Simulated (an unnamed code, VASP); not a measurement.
**SrCl2: VASP beside the unnamed code**

POSCAR

```
SrCl2
1.0
    0.0000000000      3.4976509413      3.4976509413
    3.4976509413      0.0000000000      3.4976509413
    3.4976509413      3.4976509413      0.0000000000
Sr Cl
1 2
Direct
    0.0000000000      0.0000000000      0.0000000000
    0.2500000000      0.2500000000      0.2500000000
    0.7500000000      0.7500000000      0.7500000000
```

The input INCAR.step1:

```
SYSTEM = SrCl2
PREC = Accurate ; ENCUT = 520
EDIFF = 1E-5 ; ISMEAR = 0
SIGMA = 0.01 ; LREAL = .FALSE.
LASPH = .TRUE. ; NELM = 60
ALGO = Normal ; ISIF = 2
LWAVE = .TRUE. ; NBANDS = 19
GGA = PE
```

The input INCAR.step2:

```
SYSTEM = SrCl2
PREC = Accurate ; ENCUT = 520
EDIFF = 1E-6 ; ISMEAR = 0
SIGMA = 0.01 ; LREAL = .FALSE.
LASPH = .TRUE. ; NELM = 60
ALGO = Normal ; ISIF = 2
LWAVE = .FALSE. ; LCHARG = .TRUE.
GGA = PE ; LHFCALC = .TRUE.
HFSCREEN = 0.2079 ; PRECFOCK = Normal
LELF = .TRUE. ; LVHAR = .TRUE.
NBANDS = 19 ; ISTART = 1
```

Contents of KPOINTS:

```
regular mesh
0
G
  4 4 4
  0 0 0
```

Input for the unnamed code:

```yaml
crystal:
  lattice:
    - [0.0, 3.4976509413, 3.4976509413]
    - [3.4976509413, 0.0, 3.4976509413]
    - [3.4976509413, 3.4976509413, 0.0]
  atoms:
    - { symbol: Sr, position: [0.0, 0.0, 0.0] }
    - { symbol: Cl, position: [0.25, 0.25, 0.25] }
    - { symbol: Cl, position: [0.75, 0.75, 0.75] }
kpoints:
  mp_grid: { grid: [4, 4, 4] }
  band_path:
    path:
      - [0.0, 0.0, 0.0]
      - [0.5, 0.0, 0.5]
      - [0.625, 0.25, 0.625]
      - [0.375, 0.375, 0.75]
      - [0.5, 0.5, 0.5]
      - [0.5, 0.25, 0.75]
      - [0.0, 0.5, 0.5]
    npoints: 1
hamiltonian:
  xc: hse06
scf:
  occupations: { method: fixed }
  n_extra_bands: 4
output:
  forces: true
  stress: true
  eigenvalues: true
```

Alike in both runs: task single point; functional HSE06; k mesh 4 × 4 × 4; no spin polarisation.

```csv
,VASP,unnamed code
version,VASP 6.6.1,unnamed code
potentials or method,"VASP PAW PBE potentials, release 64 (Sr_sv, Cl)","plane waves, PAW"
plane-wave cutoff (eV),520,420
occupations,"gaussian, width 0.01 eV",fixed
valence electrons in the cell,24,24
```

```csv
,VASP,unnamed code,unnamed code less VASP
gap on the k mesh at the Fermi level (eV),6.58,6.59,+0.007
pressure (GPa),0.3,0.2,-0.06
```

The unnamed code's warnings: stress exchange threshold loose, stress scf threshold loose.

Run times:

|  | VASP | unnamed code |
| --- | --- | --- |
| wall time | not given | 19 s |
| run on | 1 core | 4 threads |
| processor | AMD EPYC 7R13 | Arm Neoverse V1 |
| launch command | `mpirun -np 1 vasp_std > vasp.out` | `dft run input.yaml --threads 4 --pin off --max-ram 4608MiB --backend cpu --events-out ev --progress --plain --runs-dir out` |

Each time is that of a single run on a shared host, so it is rough. A time includes anything else that the run computed. The unnamed code was a development build.
